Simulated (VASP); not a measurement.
# Ti2Al in VASP: single point with PBE

Aim: the single point of Ti2Al with PBE.

Program: VASP 6.6.1. These are calculated values, not measurements. Logs are shortened: lines on timing, memory, paths and dates and some standing lists are left out, and cuts for length are marked.

### Step 1. The cell of the first run

The typed cell holds 6 atoms: a = 2.722 Å, b = 4.555 Å, c = 7.886 Å, α = 90.00°, β = 90.01°, γ = 90.02°.

### Step 2. Single point, PBE

INCAR

```
SYSTEM = Ti2Al
PREC = Accurate ; ENCUT = 550
EDIFF = 1E-6 ; ISMEAR = 0
SIGMA = 0.2 ; LREAL = .FALSE.
LASPH = .TRUE. ; NELM = 300
ALGO = All ; ISIF = 2
LWAVE = .FALSE. ; LCHARG = .FALSE.
GGA = PE ; NBANDS = 36
GGA_COMPAT = .FALSE. ; ISEARCH = 1
KPAR = 4
```

KPOINTS

```
Automatic mesh
0
G
  8 6 4
  0 0 0
```

POSCAR

```
Ti2Al
1.0
    0.0000186383      0.0004573105     -2.7224513561
    2.2775638210     -3.9450332550      0.0006357434
   -6.8297086808     -3.9433094394      0.0007030710
Ti Al
4 2
Direct
    0.4999621215      0.4998307768      0.8333544715
    0.4999413716      0.0000583561      0.3333509429
    0.5000379209     -0.0000510648      0.6666385553
    0.5000719426      0.5001626116      0.1666593498
    0.9999940090      0.5000059183      0.4999879655
    0.9999926345      0.9999934020      0.0000087149
```

Potentials or basis: VASP PAW PBE potentials, release 64 (Ti_sv, Al).

Run with:

```bash
cat potpaw_PBE.64/Ti_sv/POTCAR potpaw_PBE.64/Al/POTCAR > POTCAR
mpirun -np 4 vasp_std > vasp.out
```

OUTCAR:

```text
SYSTEM = Ti2Al
   PREC = Accurate
   ENCUT = 550
   EDIFF = 1E-6
   ISMEAR = 0
   LREAL = .FALSE.
   LASPH = .TRUE.
   NELM = 300
   ISIF = 2
   GGA = PE

 ion  position               nearest neighbor table
   1  0.500  0.500  0.833-   4 2.63   3 2.63   3 2.63   6 2.96   5 2.96   6 2.96   5 2.96   6 2.96
                             6 2.96
   2  0.500  0.000  0.333-   3 2.63   4 2.63   4 2.63   6 2.96   5 2.96   6 2.96   5 2.96   5 2.96
                             5 2.96
   3  0.500  1.000  0.667-   2 2.63   1 2.63   1 2.63   6 2.96   5 2.96   6 2.96   5 2.96   5 2.96
                             5 2.96
   4  0.500  0.500  0.167-   1 2.63   2 2.63   2 2.63   5 2.96   6 2.96   5 2.96   6 2.96   6 2.96
                             6 2.96
   5  1.000  0.500  0.500-   4 2.96   1 2.96   2 2.96   3 2.96   4 2.96   1 2.96   2 2.96   3 2.96
                             2 2.96   3 2.96   2 2.96   3 2.96
   6  1.000  1.000  0.000-   2 2.96   4 2.96   1 2.96   3 2.96   2 2.96   1 2.96   4 2.96   3 2.96
                             1 2.96   4 2.96   4 2.96   1 2.96

  LATTYP: Found a triclinic cell.
 ALAT       =     2.7224513946
 B/A-ratio  =     1.6732276589
 C/A-ratio  =     2.8967848558
 COS(alpha) =     0.0000386900
 COS(beta)  =     0.0001790707
 COS(gamma) =     0.0002816133

  Lattice vectors:

 A1 = (   0.0000186383,   0.0004573105,  -2.7224513561)
 A2 = (  -2.2775638210,   3.9450332550,  -0.0006357434)
 A3 = (   6.8297086808,   3.9433094394,  -0.0007030710)

Analysis of symmetry for initial positions (statically):
=====================================================================
 Subroutine PRICEL returns:
 Original cell was already a primitive cell.

 Routine SETGRP: Setting up the symmetry group for a
 triclinic supercell.

 Subroutine GETGRP returns: Found  1 space group operations
 (whereof  1 operations were pure point group operations)
 out of a pool of  2 trial point group operations.

The static configuration has the point symmetry C_1 .

Analysis of symmetry for dynamics (positions and initial velocities):
=====================================================================
 Subroutine PRICEL returns:
 Original cell was already a primitive cell.

 Routine SETGRP: Setting up the symmetry group for a
 triclinic supercell.

 Subroutine GETGRP returns: Found  1 space group operations
 (whereof  1 operations were pure point group operations)
 out of a pool of  2 trial point group operations.

The dynamic configuration has the point symmetry C_1 .

 Subroutine INISYM returns: Found  1 space group operations
 (whereof  1 operations are pure point group operations),
 and found     1 'primitive' translations

----------------------------------------------------------------------------------------

                                     Primitive cell

  volume of cell :      97.8029

  direct lattice vectors                    reciprocal lattice vectors
     0.000018638  0.000457311 -2.722451356    -0.000002727 -0.000060767 -0.367316031
     2.277563821 -3.945033255  0.000635743     0.109766374 -0.190112491 -0.000031183
    -6.829708681 -3.943309439  0.000703071    -0.109814359 -0.063398507 -0.000011401

  length of vectors
     2.722451395  4.555280973  7.886355971     0.367316036  0.219525436  0.126801278

  position of ions in fractional coordinates (direct lattice)
     0.499962121  0.499830777  0.833354472
     0.499941372  0.000058356  0.333350943
     0.500037921  0.999948935  0.666638555
     0.500071943  0.500162612  0.166659350
     0.999994009  0.500005918  0.499987965
     0.999992635  0.999993402  0.000008715

  ion indices of the primitive-cell ions
   primitive index   ion index
                 1           1
                 2           2
                 3           3
                 4           4
                 5           5
                 6           6

----------------------------------------------------------------------------------------

 KPOINTS: Automatic mesh

Automatic generation of k-mesh.
 Grid dimensions read from file:
 generate k-points for:    8    6    4

 Generating k-lattice:

  Cartesian coordinates                     Fractional coordinates (reciprocal lattice)
    -0.000000341 -0.000007596 -0.045914504     0.125000000  0.000000000  0.000000000
     0.018294396 -0.031685415 -0.000005197     0.000000000  0.166666667 -0.000000000
    -0.027453590 -0.015849627 -0.000002850     0.000000000 -0.000000000  0.250000000

  Length of vectors
     0.045914505  0.036587573  0.031700320

  Shift w.r.t. Gamma in fractional coordinates (k-lattice)
     0.000000000  0.000000000  0.000000000

 Subroutine IBZKPT returns following result:
 ===========================================

 Found    100 irreducible k-points:

 Following reciprocal coordinates:
            Coordinates               Weight
  0.000000  0.000000  0.000000      1.000000
  0.125000 -0.000000  0.000000      2.000000
  0.250000 -0.000000  0.000000      2.000000
  0.375000 -0.000000 -0.000000      2.000000
  0.500000 -0.000000  0.000000      1.000000
  0.000000  0.166667 -0.000000      2.000000
[... 16 lines left out ...]
  0.125000  0.500000 -0.000000      2.000000
  0.250000  0.500000 -0.000000      2.000000
 [... further k-points ...]
   k-points           NKPTS =    100   k-points in BZ     NKDIM =    100   number of bands    NBANDS=     36
   number of dos      NEDOS =    301   number of ions     NIONS =      6
   total plane-waves  NPLWV =  51840
   dimension x,y,z NGX =    24 NGY =   36 NGZ =   60
   dimension x,y,z NGXF=    48 NGYF=   72 NGZF=  120
   ions per type =               4   2
   NGX,Y,Z   is equivalent  to a cutoff of  14.66, 13.14, 12.65 a.u.
   NGXF,Y,Z  is equivalent  to a cutoff of  29.31, 26.28, 25.30 a.u.
 SYSTEM =  Ti2Al
   PREC   = accura    normal or accurate (medium, high low for compatibility)
   ISTART =      0    job   : 0-new  1-cont  2-samecut
   ICHARG =      2    charge: 1-file 2-atom 10-const
   ISPIN  =      1    spin polarized calculation?
   LNONCOLLINEAR =      F non collinear calculations
   LSORBIT =      F    spin-orbit coupling
   LASPH  =      T    aspherical Exc in radial PAW
   ENCUT  =  550.0 eV  40.42 Ry    6.36 a.u.   5.21  8.71 15.08*2*pi/ulx,y,z
   NELM   =    300;   NELMIN=  2; NELMDL= -5     # of ELM steps
   EDIFF  = 0.1E-05   stopping-criterion for ELM
   LREAL  =      F    real-space projection
   EDIFFG = 0.1E-04   stopping-criterion for IOM
   NSW    =      0    number of steps for IOM
   IBRION =     -1    ionic relax: 0-MD 1-quasi-New 2-CG
   NFREE  =      0    steps in history (QN), initial steepest desc. (CG)
   ISIF   =      2    stress and relaxation
   ISYM   =      2    0-nonsym 1-usesym 2-fastsym
   POTIM  = 0.5000    time-step for ionic-motion
   TEBEG  =    0.0;   TEEND  =   0.0 temperature during run
   PSTRESS=    0.0 pullay stress
   NELECT =      54.0000    total number of electrons
   NUPDOWN=      -1.0000    fix difference up-down
   EMIN   =  10.00;   EMAX   =-10.00  energy-range for DOS
   EFERMI =   0.00;   METHOD = LEGACY
   ISMEAR =     0;   SIGMA  =   0.20  broadening in eV -4-tet -1-fermi 0-gaus
   EFERMI_NEDOS =   21; number of points for ismear=-14 and -15
   IALGO  =     58    algorithm
   IMIX   =      4    mixing-type and parameters
     AMIX     =   0.40;   BMIX     =  1.00
     AMIX_MAG =   1.60;   BMIX_MAG =  1.00
  volume/ion in A,a.u.               =      16.30       110.00
  Fermi-wavevector in a.u.,A,eV,Ry     =   1.343040  2.537977 24.541587  1.803756
  Thomas-Fermi vector in A             =   2.471146
   LORBIT       =      0    0 simple, 1 ext, 2 COOP (PROOUT), +10 PAW based schemes
   GGA     = PE    functional components
   LHFCALC =     F    Hartree Fock is set to
   AEXX    =    0.0000 exact exchange contribution
   IVDW    =     0    specifies the selected vdW correction
   LEPSILON=     F    determine dielectric tensor
   LRPA    =     F    only Hartree local field effects (RPA)
 non-spin polarized calculation
 Gauss-broadening in eV      SIGMA  =   0.20
  energy-cutoff  :      550.00
  volume of cell :       97.80
 maximum number of plane-waves:      2908
 NGX is ok and might be reduce to    24
   NGX = 11   NGY = 17   NGZ = 31

 number of electron      53.9999998 magnetization

 Free energy of the ion-electron system (eV)
  ---------------------------------------------------
  ext. energy  EPLUGINS =         0.00000000
  ---------------------------------------------------
  free energy    TOTEN  =       -40.01747427 eV

  energy without entropy =      -39.85547363  energy(sigma->0) =      -39.93647395

 E-fermi :   8.4078     XC(G=0): -11.2678

 val. band max:        8.4051527277   @ k =  -0.1250   0.3333  -0.0000
 cond. band min:       8.4130027280   @ k =   0.0000   0.1667   0.2500
 fundamental gap:      0.0078500003
 Fermi energy:         8.4077844404

 k-point     1 :       0.0000    0.0000    0.0000
  band No.  band energies     occupation
      1     -48.1340      2.00000
      2     -48.0707      2.00000
      3     -48.0078      2.00000
      4     -47.9434      2.00000
      5     -24.6690      2.00000
      6     -24.6164      2.00000
[... 28 lines left out ...]
     35      10.7031      0.00000
     36      11.5268      0.00000

 k-point     2 :       0.1250   -0.0000    0.0000
  band No.  band energies     occupation
      1     -48.1212      2.00000
      2     -48.0582      2.00000
      3     -47.9956      2.00000
      4     -47.9314      2.00000
      5     -24.6555      2.00000
      6     -24.6036      2.00000
[... 28 lines left out ...]
     35      10.7451      0.00000
     36      11.6133      0.00000

 k-point     3 :       0.2500   -0.0000    0.0000
  band No.  band energies     occupation
      1     -48.0899      2.00000
      2     -48.0277      2.00000
      3     -47.9659      2.00000
      4     -47.9026      2.00000
      5     -24.6228      2.00000
      6     -24.5725      2.00000
[... 28 lines left out ...]
     35      10.5947      0.00000
     36      10.6993      0.00000

 k-point     4 :       0.3750   -0.0000   -0.0000
  band No.  band energies     occupation
      1     -48.0584      2.00000
      2     -47.9970      2.00000
      3     -47.9360      2.00000
      4     -47.8735      2.00000
      5     -24.6068      2.00000
      6     -24.5899      2.00000
[... 28 lines left out ...]
     35      11.3730      0.00000
     36      12.0154      0.00000

 k-point     5 :       0.5000   -0.0000    0.0000
  band No.  band energies     occupation
      1     -48.0453      2.00000
      2     -47.9842      2.00000
      3     -47.9235      2.00000
      4     -47.8614      2.00000
      5     -24.7007      2.00000
      6     -24.6364      2.00000
[... 655 lines left out ...]
 k-point    22 :       0.0000    0.5000   -0.0000
  band No.  band energies     occupation
      1     -48.0721      2.00000
      2     -48.0703      2.00000
      3     -48.0081      2.00000
      4     -48.0066      2.00000
      5     -24.6870      2.00000
      6     -24.6864      2.00000
[... 28 lines left out ...]
     35      10.9166      0.00000
     36      11.2260      0.00000

 k-point    23 :       0.1250    0.5000   -0.0000
  band No.  band energies     occupation
      1     -48.0596      2.00000
      2     -48.0578      2.00000
      3     -47.9958      2.00000
      4     -47.9943      2.00000
      5     -24.6732      2.00000
      6     -24.6726      2.00000
[... 28 lines left out ...]
     35      10.7243      0.00000
     36      10.8629      0.00000

 k-point    24 :       0.2500    0.5000   -0.0000
  band No.  band energies     occupation
      1     -48.0291      2.00000
      2     -48.0273      2.00000
      3     -47.9661      2.00000
      4     -47.9646      2.00000
      5     -24.6397      2.00000
      6     -24.6391      2.00000
[... 28 lines left out ...]
     35      10.6090      0.00000
     36      10.7230      0.00000

 [... further k-points ...]

------------------------ aborting loop because EDIFF is reached ----------------------------------------

  FORCE on cell =-STRESS in cart. coord.  units (eV):
  Direction    XX          YY          ZZ          XY          YZ          ZX
  --------------------------------------------------------------------------------------
  -------------------------------------------------------------------------------------
  Total       -0.0567848     -0.0691459     -0.0738018      0.0104364      0.0096654      0.0003000
  in kB       -0.9302314     -1.1327270     -1.2089996      0.1709657      0.1583357      0.0049148
  external PRESSURE =      -1.0906527 kB  Pullay stress =       0.0000000 kB

 VOLUME and BASIS-vectors are now :
 -----------------------------------------------------------------------------
  energy-cutoff  :      550.00
  volume of cell :       97.80
      direct lattice vectors                 reciprocal lattice vectors
     0.000018638  0.000457311 -2.722451356    -0.000002727 -0.000060767 -0.367316031
     2.277563821 -3.945033255  0.000635743     0.109766374 -0.190112491 -0.000031183
    -6.829708681 -3.943309439  0.000703071    -0.109814359 -0.063398507 -0.000011401

 POSITION                                       TOTAL-FORCE (eV/Angst)
 -----------------------------------------------------------------------------------
     -4.55316     -5.25779     -1.36022         0.003781     -0.001703     -0.000351
     -2.27655     -1.31451     -1.36083        -0.001687     -0.000384     -0.000471
     -2.27549     -6.57337     -1.36022         0.000188     -0.000309      0.000427
      0.00093     -2.63012     -1.36099        -0.002124      0.002518      0.000606
     -2.27596     -3.94369     -2.72177         0.000194      0.000198     -0.000065
      2.27751     -3.94458     -2.72180        -0.000352     -0.000321     -0.000147
 -----------------------------------------------------------------------------------
    total drift:                                0.000003     -0.000021      0.000006

  FREE ENERGIE OF THE ION-ELECTRON SYSTEM (eV)
  ---------------------------------------------------
  free  energy   TOTEN  =       -40.0174742685 eV

  energy  without entropy=      -39.8554717799  energy(sigma->0) =      -39.93647302
```

Run time: 6.6 min. Hardware: 4 MPI ranks of AMD EPYC 7R13 (Zen 3), shared host; peak memory 0.72 GiB.

What came out:

```yaml
Free_energy: -40.0175 eV
Pressure: -0.1 GPa
Largest_force: 0.004 eV/Å
Band_gap_on_the_k_mesh: zero (bands 27 and 28 overlap by 0.90 eV)
```

Forces in eV/Å, atoms in the order of the input:
```
Ti   0.004 -0.002  0.000
Ti  -0.002  0.000  0.000
Ti   0.000  0.000  0.000
Ti  -0.002  0.003  0.001
Al   0.000  0.000  0.000
Al   0.000  0.000  0.000
```

Levels at points of the mesh, in eV from the Fermi level:
```
           k point  band 25  band 26  band 27  band 28  band 29  band 30
(0.00, 0.00, 0.00)    -0.52    -0.19    -0.14    -0.05     0.21     0.21
(0.50, 0.00, 0.00)    -0.48     0.18     0.18     0.20     0.34     0.38
(0.00, 0.50, 0.00)    -0.58    -0.58    -0.23    -0.23    -0.04    -0.04
(0.50, 0.50, 0.00)    -0.54    -0.54     0.49     0.49     1.19     1.19
(0.00, 0.00, 0.50)    -0.98    -0.97     0.07     0.08     0.17     0.17
(0.50, 0.00, 0.50)    -0.52    -0.52     0.28     0.28     1.04     1.04
(0.00, 0.50, 0.50)    -0.52    -0.52    -0.19    -0.18    -0.05    -0.05
(0.50, 0.50, 0.50)    -0.48    -0.48     0.20     0.20     0.34     0.34
```
